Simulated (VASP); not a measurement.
# SnTeS4 (P4mm) in VASP: notebook

SnTeS4 is run at these levels: PBE; tasks: single point, relaxation of cell and atoms.

Everything below comes from runs of VASP 6.6.1. Logs are shortened: lines on timing, memory, paths and dates and some standing lists are left out, and cuts for length are marked.

## (1) The cell of the first run

It takes space group P4mm (No. 99, tetragonal). Conventional cell: a = 3.920 Å, b = 3.920 Å, c = 8.336 Å, α = 90.00°, β = 90.00°, γ = 90.00°. Sn (site symmetry 4mm) has 6 S at 2.63 to 2.81 Å within 3.5 Å. Te (site symmetry 4mm) has 6 S at 2.65 to 2.99 Å within 3.5 Å. Within 3.6 Å of S (site symmetry 4mm) lie 1 S at 2.70 Å and 4 Sn at 2.77 Å and 1 Te at 2.99 Å. S (site symmetry 4mm) has 4 Te at 2.79 Å and 1 Sn at 2.81 Å and 1 S at 2.90 Å within 3.7 Å. Within 3.5 Å of S (site symmetry 4mm) lie 1 Te at 2.65 Å and 5 S at 2.70 to 2.77 Å. Within 3.5 Å of S (site symmetry 4mm) lie 1 Sn at 2.63 Å and 5 S at 2.77 to 2.90 Å.

The cell was generated, and may not be a known phase.

## (2) Single point, PBE

The input, INCAR:

```
ALGO = Normal
EDIFF = 1E-6
ENCUT = 500
GGA = PE
GGA_COMPAT = False
ISIF = 2
ISMEAR = 0
LASPH = True
LCHARG = True
LELF = True
LREAL = False
LVHAR = True
LWAVE = False
NBANDS = 31
NELM = 120
PREC = Accurate
SIGMA = 0.1
```

The input, KPOINTS:

```
k-points
0
Gamma
  4 4 2
```

The input, POSCAR:

```
SnTeS4
1.0
    3.9202836467      0.0000000000      0.0000000000
    0.0000000000      3.9202836467      0.0000000000
    0.0000000000      0.0000000000      8.3359562977
Sn Te S
1 1 4
Direct
    0.0000000000      0.0000000000      0.3177777353
    0.5000000000      0.5000000000      0.6884402128
    0.5000000000      0.5000000000      0.3302521557
    0.0000000000      0.0000000000      0.6547126441
    0.5000000000      0.5000000000      0.0066990038
    0.0000000000      0.0000000000      0.0021172183
```

Potentials or basis: VASP PAW PBE potentials, release 64 (Sn_d, Te, S).

Started as:

```console
$ cat potpaw_PBE.64/Sn_d/POTCAR potpaw_PBE.64/Te/POTCAR potpaw_PBE.64/S/POTCAR > POTCAR
$ mpirun -np 1 vasp_std > vasp.out
```

OUTCAR:

```text
EDIFF = 1E-6
   ENCUT = 500
   GGA = PE
   ISIF = 2
   ISMEAR = 0
   LASPH = True
   LREAL = False
   NELM = 120
   PREC = Accurate

 ion  position               nearest neighbor table
   1  0.000  0.000  0.318-   6 2.63   3 2.77   3 2.77   3 2.77   3 2.77   4 2.81
   2  0.500  0.500  0.688-   5 2.65   4 2.79   4 2.79   4 2.79   4 2.79   3 2.99
   3  0.500  0.500  0.330-   5 2.70   1 2.77   1 2.77   1 2.77   1 2.77   2 2.99
   4  0.000  0.000  0.655-   2 2.79   2 2.79   2 2.79   2 2.79   1 2.81
   5  0.500  0.500  0.007-   2 2.65   3 2.70   6 2.77   6 2.77   6 2.77   6 2.77
   6  0.000  0.000  0.002-   1 2.63   5 2.77   5 2.77   5 2.77   5 2.77

  LATTYP: Found a simple tetragonal cell.
 ALAT       =     3.9202836467
 C/A-ratio  =     2.1263656023

  Lattice vectors:

 A1 = (   3.9202836467,   0.0000000000,   0.0000000000)
 A2 = (   0.0000000000,   3.9202836467,   0.0000000000)
 A3 = (   0.0000000000,   0.0000000000,   8.3359562977)

Analysis of symmetry for initial positions (statically):
=====================================================================
 Subroutine PRICEL returns:
 Original cell was already a primitive cell.

 Routine SETGRP: Setting up the symmetry group for a
 simple tetragonal supercell.

 Subroutine GETGRP returns: Found  8 space group operations
 (whereof  8 operations were pure point group operations)
 out of a pool of 16 trial point group operations.

The static configuration has the point symmetry C_4v.

Analysis of symmetry for dynamics (positions and initial velocities):
=====================================================================
 Subroutine PRICEL returns:
 Original cell was already a primitive cell.

 Routine SETGRP: Setting up the symmetry group for a
 simple tetragonal supercell.

 Subroutine GETGRP returns: Found  8 space group operations
 (whereof  8 operations were pure point group operations)
 out of a pool of 16 trial point group operations.

The dynamic configuration has the point symmetry C_4v.

 Subroutine INISYM returns: Found  8 space group operations
 (whereof  8 operations are pure point group operations),
 and found     1 'primitive' translations

----------------------------------------------------------------------------------------
[... 87 lines left out ...]
   NELM   =    120;   NELMIN=  2; NELMDL= -5     # of ELM steps
   EDIFF  = 0.1E-05   stopping-criterion for ELM
   LREAL  =      F    real-space projection
   EDIFFG = 0.1E-04   stopping-criterion for IOM
   NSW    =      0    number of steps for IOM
   IBRION =     -1    ionic relax: 0-MD 1-quasi-New 2-CG
   NFREE  =      0    steps in history (QN), initial steepest desc. (CG)
   ISIF   =      2    stress and relaxation
   ISYM   =      2    0-nonsym 1-usesym 2-fastsym
   POTIM  = 0.5000    time-step for ionic-motion
   TEBEG  =    0.0;   TEEND  =   0.0 temperature during run
   PSTRESS=    0.0 pullay stress
   NELECT =      44.0000    total number of electrons
   NUPDOWN=      -1.0000    fix difference up-down
   EMIN   =  10.00;   EMAX   =-10.00  energy-range for DOS
   EFERMI =   0.00;   METHOD = LEGACY
   ISMEAR =     0;   SIGMA  =   0.10  broadening in eV -4-tet -1-fermi 0-gaus
   EFERMI_NEDOS =   21; number of points for ismear=-14 and -15
   IALGO  =     38    algorithm
   IMIX   =      4    mixing-type and parameters
     AMIX     =   0.40;   BMIX     =  1.00
     AMIX_MAG =   1.60;   BMIX_MAG =  1.00
  volume/ion in A,a.u.               =      21.35       144.09
  Fermi-wavevector in a.u.,A,eV,Ry     =   1.146469  2.166512 17.883372  1.314391
  Thomas-Fermi vector in A             =   2.283153
   LORBIT       =      0    0 simple, 1 ext, 2 COOP (PROOUT), +10 PAW based schemes
   GGA     = PE    functional components
   LHFCALC =     F    Hartree Fock is set to
   AEXX    =    0.0000 exact exchange contribution
   IVDW    =     0    specifies the selected vdW correction
   LEPSILON=     F    determine dielectric tensor
   LRPA    =     F    only Hartree local field effects (RPA)
 non-spin polarized calculation
 Gauss-broadening in eV      SIGMA  =   0.10
  energy-cutoff  :      500.00
  volume of cell :      128.11
 maximum number of plane-waves:      3284
 NGX is ok and might be reduce to    30

 number of electron      44.0000001 magnetization

 Free energy of the ion-electron system (eV)
  ---------------------------------------------------
  ext. energy  EPLUGINS =         0.00000000
  ---------------------------------------------------
  free energy    TOTEN  =       -22.24009410 eV

  energy without entropy =      -22.21946428  energy(sigma->0) =      -22.22977919

 E-fermi :   6.9443     XC(G=0): -10.1612

 val. band max:        6.9047066474   @ k =   0.2500   0.0000   0.0000
 cond. band min:       7.0780864173   @ k =   0.5000   0.2500   0.5000
 fundamental gap:      0.1733797699
 Fermi energy:         6.9443388605

 k-point     1 :       0.0000    0.0000    0.0000
  band No.  band energies     occupation
      1     -14.6981      2.00000
      2     -14.6878      2.00000
      3     -14.6752      2.00000
      4     -14.6322      2.00000
      5     -14.6322      2.00000
      6      -8.5161      2.00000
[... 397 lines left out ...]
     30      13.0917      0.00000
     31      13.0917      0.00000

------------------------ aborting loop because EDIFF is reached ----------------------------------------

  FORCE on cell =-STRESS in cart. coord.  units (eV):
  Direction    XX          YY          ZZ          XY          YZ          ZX
  --------------------------------------------------------------------------------------
  -------------------------------------------------------------------------------------
  Total        1.3301960      1.3301960      3.6830073      0.0000000     -0.0000000      0.0000000
  in kB       16.6354977     16.6354977     46.0598744      0.0000000     -0.0000000      0.0000000
  external PRESSURE =      26.4436232 kB  Pullay stress =       0.0000000 kB

 VOLUME and BASIS-vectors are now :
 -----------------------------------------------------------------------------
  energy-cutoff  :      500.00
  volume of cell :      128.11
      direct lattice vectors                 reciprocal lattice vectors
     3.920283647  0.000000000  0.000000000     0.255083583  0.000000000  0.000000000
     0.000000000  3.920283647  0.000000000     0.000000000  0.255083583  0.000000000
     0.000000000  0.000000000  8.335956298     0.000000000  0.000000000  0.119962241

 POSITION                                       TOTAL-FORCE (eV/Angst)
 -----------------------------------------------------------------------------------
      0.00000      0.00000      2.64898        -0.000000     -0.000000     -0.151045
      1.96014      1.96014      5.73881        -0.000000      0.000000      0.555019
      1.96014      1.96014      2.75297        -0.000000     -0.000000      0.638682
      0.00000      0.00000      5.45766        -0.000000     -0.000000      0.369079
      1.96014      1.96014      0.05584        -0.000000      0.000000     -1.695139
      0.00000      0.00000      0.01765         0.000000     -0.000000      0.283405
 -----------------------------------------------------------------------------------
    total drift:                                0.000000      0.000000     -0.000614

  FREE ENERGIE OF THE ION-ELECTRON SYSTEM (eV)
  ---------------------------------------------------
  free  energy   TOTEN  =       -22.2400941040 eV

  energy  without entropy=      -22.2194642838  energy(sigma->0) =      -22.22977919
```

It took 43 s on 1 thread of Intel Xeon (Emerald Rapids), shared host; peak memory 0.24 GiB.

What came out:

```yaml
Free_energy: -22.2401 eV
Pressure: 2.6 GPa
Largest_force: 1.695 eV/Å
Band_gap_on_the_k_mesh: zero (bands 22 and 23 overlap by 3.43 eV)
```

Forces on the atoms (eV/Å):
```
Sn   0.000  0.000 -0.151
Te   0.000  0.000  0.555
S    0.000  0.000  0.639
S    0.000  0.000  0.369
S    0.000  0.000 -1.695
S    0.000  0.000  0.283
```

Levels at points of the mesh, in eV from the Fermi level:
```tsv
k point	band 17	band 18	band 19	band 20	band 21	band 22	band 23	band 24	band 25	band 26
(0.00, 0.00, 0.00)	-3.87	-3.14	-3.14	-1.24	-1.09	1.31	1.31	2.58	2.58	2.67
(0.50, 0.00, 0.00)	-2.80	-2.20	-2.18	-1.94	-1.83	-1.37	-1.12	-1.11	0.99	1.12
(0.50, 0.50, 0.00)	-4.98	-3.67	-2.91	-2.50	-2.19	2.31	2.31	2.98	2.98	3.22
(0.00, 0.00, 0.50)	-3.15	-2.90	-2.90	-1.05	-0.84	1.34	1.34	1.99	2.57	2.57
(0.50, 0.00, 0.50)	-2.30	-2.27	-2.01	-1.83	-1.81	-0.82	-0.60	-0.11	0.56	1.37
(0.50, 0.50, 0.50)	-4.59	-4.59	-4.46	-0.18	0.14	1.08	2.23	2.23	2.52	2.52
```

Caveat: the k points lie up to 0.40 Å⁻¹ apart, too coarse for converged energies and pressures of a metal; spin-orbit coupling is left out, which moves the levels of the heavy elements; forces of over 1 eV/Å act on the atoms, so gaps and moduli don't describe the material at rest.

## (3) Relaxation of cell and atoms, PBE

This run uses another cell than the first one, of 24.42 Å³/atom.

The input, INCAR:

```
ALGO = Normal
EDIFF = 1E-7
EDIFFG = -0.08
ENCUT = 500
GGA = PE
GGA_COMPAT = False
IBRION = 2
ISIF = 3
ISMEAR = 0
LASPH = True
LCHARG = False
LREAL = False
LWAVE = False
NELM = 120
NELMIN = 4
NSW = 36
PREC = Accurate
SIGMA = 0.15
```

The input, KPOINTS:

```
k-points
0
Gamma
  3 3 1
```

The input, POSCAR:

```
SnTeS4
1.0
    3.6899266600      0.0000000000      0.0000000000
    0.0000000000      3.6899266600      0.0000000000
    0.0000000000      0.0000000000     10.7627657200
Sn Te S
1 1 4
Direct
    0.0000000000      0.0000000000      0.3720980000
    0.5000000000      0.5000000000      0.6467160000
    0.5000000000      0.5000000000      0.2433270100
    0.0000000000      0.0000000000      0.7440829900
    0.5000000000      0.5000000000      0.9182549700
    0.0000000000      0.0000000000      0.0755200000
```

Potentials or basis: VASP PAW PBE potentials, release 64 (Sn_d, Te, S).

Started as:

```console
$ cat potpaw_PBE.64/Sn_d/POTCAR potpaw_PBE.64/Te/POTCAR potpaw_PBE.64/S/POTCAR > POTCAR
$ mpirun -np 1 vasp_std > vasp.out
```

Run time: 11 min. Hardware: 1 thread of Intel Xeon 8481C, shared host; peak memory 0.25 GiB.

It converged, with:

```yaml
Free_energy: -23.6038 eV
Relaxed_volume: 21.36 Å³/atom
Relaxed_cell: a = 3.922 Å, b = 3.922 Å, c = 8.334 Å, α = 90.00°, β = 90.00°, γ = 90.00°
Space_group_after_relaxing_to_0.1_Å: P4mm (No. 99)
Pressure_after_relaxing: 0.0 GPa
Largest_force_after_relaxing: 0.060 eV/Å
Band_gap_on_the_k_mesh: zero (bands 22 and 23 overlap by 1.40 eV)
```

Forces in eV/Å, atoms in the order of the input:
```
Sn   0.000  0.000  0.060
Te   0.000  0.000  0.010
S    0.000  0.000 -0.033
S    0.000  0.000 -0.022
S    0.000  0.000  0.004
S    0.000  0.000 -0.018
```

Stress tensor (GPa, compression positive):
```
-0.12  0.00  0.00
 0.00 -0.12  0.00
 0.00  0.00  0.11
```

Final structure:
```cif
data_structure
_symmetry_space_group_name_H-M 'P 1'
_symmetry_Int_Tables_number 1
_cell_length_a 3.9219
_cell_length_b 3.9219
_cell_length_c 8.3340
_cell_angle_alpha 90.000
_cell_angle_beta 90.000
_cell_angle_gamma 90.000
_cell_volume 128.19
loop_
_atom_site_label
_atom_site_type_symbol
_atom_site_fract_x
_atom_site_fract_y
_atom_site_fract_z
_atom_site_occupancy
Sn1 Sn 0.00000 0.00000 0.31694 1
Te1 Te 0.50000 0.50000 0.68833 1
S1 S 0.50000 0.50000 0.33164 1
S2 S 0.00000 0.00000 0.65448 1
S3 S 0.50000 0.50000 0.00628 1
S4 S 0.00000 0.00000 0.00233 1
```

Levels at points of the mesh, in eV from the Fermi level:
```
           k point  band 17  band 18  band 19  band 20  band 21  band 22  band 23  band 24  band 25  band 26
(0.00, 0.00, 0.00)    -3.80    -3.04    -3.04    -1.04    -0.89     1.37     1.37     2.61     2.61     2.76
```

Caveat: the k points lie up to 0.75 Å⁻¹ apart in the final cell, too coarse for converged energies and pressures of a metal; a cell axis changed by over 15 % at a fixed basis, so the end point is rough; spin-orbit coupling is left out, which moves the levels of the heavy elements; the relaxation stopped at a loose force limit of 0.08 eV/Å, so its end isn't a converged minimum.

The gap in the log of VASP goes by the Fermi energy; the results here count the filled bands.